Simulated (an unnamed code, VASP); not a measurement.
**Two plane-wave programs on Cu**

```
Cu
1.0
     2.56801    0.00000    0.00000
    -1.28401    2.22396    0.00000
     0.00000    0.00000    4.02579
Cu
2
Direct
  0.33333 0.66667 0.25000
  0.66667 0.33333 0.75000
```

Change from the starting cell: strain along c alone, the other axes held, atoms relaxed: -4.0 %.

Alike in both runs: task single point; functional PBE; k mesh 24 × 24 × 12; occupations gaussian, width 0.1 eV; no spin polarisation.

|  | VASP | unnamed code |
| --- | --- | --- |
| version | VASP 6.6.1 | unnamed code |
| potentials or method | VASP PAW PBE potentials, release 64 (Cu_sv_GW) | scalar-relativistic, plane waves, PAW |
| plane-wave cutoff (eV) | 820 | 420 |
| valence electrons in the cell | 38 | 38 |

VASP gave:

```
gap on the k mesh at the Fermi level (eV)                     : none
pressure (GPa)                                                : 4.7
traceless stress, the component that is largest in VASP (GPa) : 5.72
```

**Question.** What did the unnamed code give for the same quantities?

**Answer.** gap on the k mesh at the Fermi level (eV): none; pressure (GPa): 6.6; traceless stress, the component that is largest in VASP (GPa): 5.70.

A gap of «none» marks a metal or a gap that the smearing closes.

How long it took:

- unnamed code: 9.4 s of wall time on 1 thread of an Arm Neoverse V2, started by `dft run input.yaml --threads 1 --pin off --max-ram 2560MiB --backend cpu --events-out ev --progress --plain --runs-dir out`.

Each run was timed once on a host shared with other jobs, which can slow it. A run may also have computed things that aren't shown. The unnamed code was a development build. These times show the scale of the cost.
